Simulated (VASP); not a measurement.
# SeH2 in VASP: notebook

The runs below take SeH2 through single point, relaxation of the atoms, with PBE+D3(BJ).

Everything below comes from runs of VASP 6.6.1. Logs are shortened: lines on timing, memory, paths and dates and some standing lists are left out, and cuts for length are marked.

## (1) The cell of the first run

The cell holds a molecule in a box, 3 atoms: a = 14.000 Å, b = 14.500 Å, c = 15.000 Å, α = 90.00°, β = 90.00°, γ = 90.00°.

## (2) Single point, PBE+D3(BJ)

The input, INCAR:

```
PREC     = Accurate       # precision mode
ENCUT    = 520            # plane-wave cutoff, eV
EDIFF    = 1E-6           # SCF threshold, eV
ISMEAR   = 0              # smearing method
SIGMA    = 0.005          # smearing width, eV
LREAL    = F              # projectors in reciprocal space
LASPH    = T              # aspherical terms in the spheres
NELM     = 60             # most SCF steps
ALGO     = Normal         # electronic algorithm
ISIF     = 2              # what is computed and relaxed
LWAVE    = F              # write WAVECAR
LCHARG   = T              # write CHGCAR
GGA      = PE             # functional
IVDW     = 12             # dispersion correction
LELF     = T              # ELF
LVHAR    = T            
NBANDS   = 11             # bands
ISYM     = 0
```

The input, KPOINTS:

```
Automatic mesh
0
Gamma
  1 1 1
```

The input, POSCAR:

```
H2Se
1.0
   14.0000000000      0.0000000000      0.0000000000
    0.0000000000     14.5000000000      0.0000000000
    0.0000000000      0.0000000000     15.0000000000
Se H
1 2
Direct
    0.4984535697      0.5364515575      0.5003010908
    0.4252744371      0.4630008587      0.4991769381
    0.5748504366      0.4661132450      0.5008306899
```

Potentials or basis: VASP PAW PBE potentials, release 64 (Se, H).

Command:

```bash
> cat potpaw_PBE.64/Se/POTCAR potpaw_PBE.64/H/POTCAR > POTCAR
> mpirun -np 1 vasp_gam > vasp.out
```

OUTCAR:

```text
PREC = Accurate
   ENCUT = 520
   EDIFF = 1E-6
   ISMEAR = 0
   LREAL = F
   LASPH = T
   NELM = 60
   ISIF = 2
   GGA = PE
   IVDW = 12
   ISYM = 0
 IVDW          = 12

 ion  position               nearest neighbor table
   1  0.498  0.536  0.500-   2 1.48   3 1.48
   2  0.425  0.463  0.499-   1 1.48
   3  0.575  0.466  0.501-   1 1.48

IMPORTANT INFORMATION: All symmetrisations will be switched off!
NOSYMM: (Re-)initialisation of all symmetry stuff for point group C_1.

----------------------------------------------------------------------------------------

                                     Primitive cell

  volume of cell :    3045.0000

  direct lattice vectors                    reciprocal lattice vectors
    14.000000000  0.000000000  0.000000000     0.071428571  0.000000000  0.000000000
     0.000000000 14.500000000  0.000000000     0.000000000  0.068965517  0.000000000
     0.000000000  0.000000000 15.000000000     0.000000000  0.000000000  0.066666667

  length of vectors
    14.000000000 14.500000000 15.000000000     0.071428571  0.068965517  0.066666667

  position of ions in fractional coordinates (direct lattice)
     0.498453570  0.536451558  0.500301091
     0.425274437  0.463000859  0.499176938
     0.574850437  0.466113245  0.500830690

  ion indices of the primitive-cell ions
   primitive index   ion index
                 1           1
                 2           2
                 3           3

----------------------------------------------------------------------------------------

 KPOINTS: Automatic mesh

Automatic generation of k-mesh.
 Grid dimensions read from file:
 generate k-points for:    1    1    1

 Generating k-lattice:

  Cartesian coordinates                     Fractional coordinates (reciprocal lattice)
     0.071428571  0.000000000  0.000000000     1.000000000  0.000000000  0.000000000
     0.000000000  0.068965517  0.000000000     0.000000000  1.000000000  0.000000000
     0.000000000  0.000000000  0.066666667     0.000000000  0.000000000  1.000000000

  Length of vectors
     0.071428571  0.068965517  0.066666667

  Shift w.r.t. Gamma in fractional coordinates (k-lattice)
     0.000000000  0.000000000  0.000000000

 Subroutine IBZKPT returns following result:
 ===========================================

 Found      1 irreducible k-points:

 Following reciprocal coordinates:
            Coordinates               Weight
  0.000000  0.000000  0.000000      1.000000
   k-points           NKPTS =      1   k-points in BZ     NKDIM =      1   number of bands    NBANDS=     11
   number of dos      NEDOS =    301   number of ions     NIONS =      3
   total plane-waves  NPLWV = ******
   dimension x,y,z NGX =   108 NGY =  108 NGZ =  112
   dimension x,y,z NGXF=   216 NGYF=  216 NGZF=  224
   ions per type =               1   2
   NGX,Y,Z   is equivalent  to a cutoff of  12.82, 12.38, 12.41 a.u.
   NGXF,Y,Z  is equivalent  to a cutoff of  25.65, 24.76, 24.83 a.u.
 SYSTEM =  unknown system
   PREC   = accura    normal or accurate (medium, high low for compatibility)
   ISTART =      0    job   : 0-new  1-cont  2-samecut
   ICHARG =      2    charge: 1-file 2-atom 10-const
   ISPIN  =      1    spin polarized calculation?
   LNONCOLLINEAR =      F non collinear calculations
   LSORBIT =      F    spin-orbit coupling
   LASPH  =      T    aspherical Exc in radial PAW
   ENCUT  =  520.0 eV  38.22 Ry    6.18 a.u.  26.03 26.96 27.89*2*pi/ulx,y,z
   NELM   =     60;   NELMIN=  2; NELMDL= -5     # of ELM steps
   EDIFF  = 0.1E-05   stopping-criterion for ELM
   LREAL  =      F    real-space projection
   EDIFFG = 0.1E-04   stopping-criterion for IOM
   NSW    =      0    number of steps for IOM
   IBRION =     -1    ionic relax: 0-MD 1-quasi-New 2-CG
   NFREE  =      0    steps in history (QN), initial steepest desc. (CG)
   ISIF   =      2    stress and relaxation
   ISYM   =      0    0-nonsym 1-usesym 2-fastsym
   POTIM  = 0.5000    time-step for ionic-motion
   TEBEG  =    0.0;   TEEND  =   0.0 temperature during run
   PSTRESS=    0.0 pullay stress
   NELECT =       8.0000    total number of electrons
   NUPDOWN=      -1.0000    fix difference up-down
   EMIN   =  10.00;   EMAX   =-10.00  energy-range for DOS
   EFERMI =   0.00;   METHOD = LEGACY
   ISMEAR =     0;   SIGMA  =   0.01  broadening in eV -4-tet -1-fermi 0-gaus
   EFERMI_NEDOS =   21; number of points for ismear=-14 and -15
   IALGO  =     38    algorithm
   IMIX   =      4    mixing-type and parameters
     AMIX     =   0.40;   BMIX     =  1.00
     AMIX_MAG =   1.60;   BMIX_MAG =  1.00
  volume/ion in A,a.u.               =    1015.00      6849.56
  Fermi-wavevector in a.u.,A,eV,Ry     =   0.225896  0.426882  0.694293  0.051029
  Thomas-Fermi vector in A             =   1.013464
   LORBIT       =      0    0 simple, 1 ext, 2 COOP (PROOUT), +10 PAW based schemes
   GGA     = PE    functional components
   LHFCALC =     F    Hartree Fock is set to
   AEXX    =    0.0000 exact exchange contribution
   IVDW    =    12    specifies the selected vdW correction
   LEPSILON=     F    determine dielectric tensor
   LRPA    =     F    only Hartree local field effects (RPA)
 non-spin polarized calculation
 Gauss-broadening in eV      SIGMA  =   0.01
  energy-cutoff  :      520.00
  volume of cell :     3045.00
 maximum number of plane-waves:     40942
 NGX is ok and might be reduce to   108
   NGX = 53   NGY = 53   NGZ = 55

 number of electron       7.9999999 magnetization

 Free energy of the ion-electron system (eV)
  ---------------------------------------------------
  ext. energy  EPLUGINS =         0.00000000
  ---------------------------------------------------
  free energy    TOTEN  =       -10.11973337 eV

  energy without entropy =      -10.11973337  energy(sigma->0) =      -10.11973337

 E-fermi :  -5.7871     XC(G=0):  -0.3235

 val. band max:       -5.8587817988   @ k =   0.0000   0.0000   0.0000
 cond. band min:      -1.0472221791   @ k =   0.0000   0.0000   0.0000
 fundamental gap:      4.8115596198
 Fermi energy:        -5.7870957881

 k-point     1 :       0.0000    0.0000    0.0000
  band No.  band energies     occupation
      1     -18.1701      2.00000
      2     -10.1976      2.00000
      3      -8.8170      2.00000
      4      -5.8588      2.00000
      5      -1.0472      0.00000
      6      -0.9095      0.00000
      7       0.1347      0.00000
      8       0.4694      0.00000
      9       0.4791      0.00000
     10       0.5047      0.00000
     11       0.6324      0.00000

------------------------ aborting loop because EDIFF is reached ----------------------------------------

 Edisp (eV)   -0.02405

 E8    (eV) :    -0.0078

  FORCE on cell =-STRESS in cart. coord.  units (eV):
  Direction    XX          YY          ZZ          XY          YZ          ZX
  --------------------------------------------------------------------------------------
  -------------------------------------------------------------------------------------
  Total       0.04529     0.05397    -0.02526    -0.00013     0.00037     0.00085
  in kB       0.02383     0.02840    -0.01329    -0.00007     0.00019     0.00045
  external pressure =        0.01 kB  Pullay stress =        0.00 kB

 VOLUME and BASIS-vectors are now :
 -----------------------------------------------------------------------------
  energy-cutoff  :      520.00
  volume of cell :     3045.00
      direct lattice vectors                 reciprocal lattice vectors
    14.000000000  0.000000000  0.000000000     0.071428571  0.000000000  0.000000000
     0.000000000 14.500000000  0.000000000     0.000000000  0.068965517  0.000000000
     0.000000000  0.000000000 15.000000000     0.000000000  0.000000000  0.066666667

 POSITION                                       TOTAL-FORCE (eV/Angst)
 -----------------------------------------------------------------------------------
      6.97835      7.77855      7.50452        -0.001545      0.075703      0.000352
      5.95384      6.71351      7.48765        -0.032254     -0.038564     -0.000665
      8.04791      6.75864      7.51246         0.033799     -0.037139      0.000313
 -----------------------------------------------------------------------------------
    total drift:                                0.000028     -0.000097      0.000050

  FREE ENERGIE OF THE ION-ELECTRON SYSTEM (eV)
  ---------------------------------------------------
  free  energy   TOTEN  =       -10.1437860585 eV

  energy  without entropy=      -10.1437860585  energy(sigma->0) =      -10.14378606
```

Run time: 2.1 min. Hardware: 1 thread of Intel Xeon 6975P-C (Granite Rapids), shared host; peak memory 1.8 GiB.

Results:

* Free energy: -10.1438 eV
* Largest force: 0.076 eV/Å
* Gap between the frontier levels: 4.81 eV
* Dispersion energy per atom: -0.008 eV

Forces in eV/Å, atoms in the order of the input:
```
Se  -0.002  0.076  0.000
H   -0.032 -0.039 -0.001
H    0.034 -0.037  0.000
```

(Continued in part 2 of 2.)
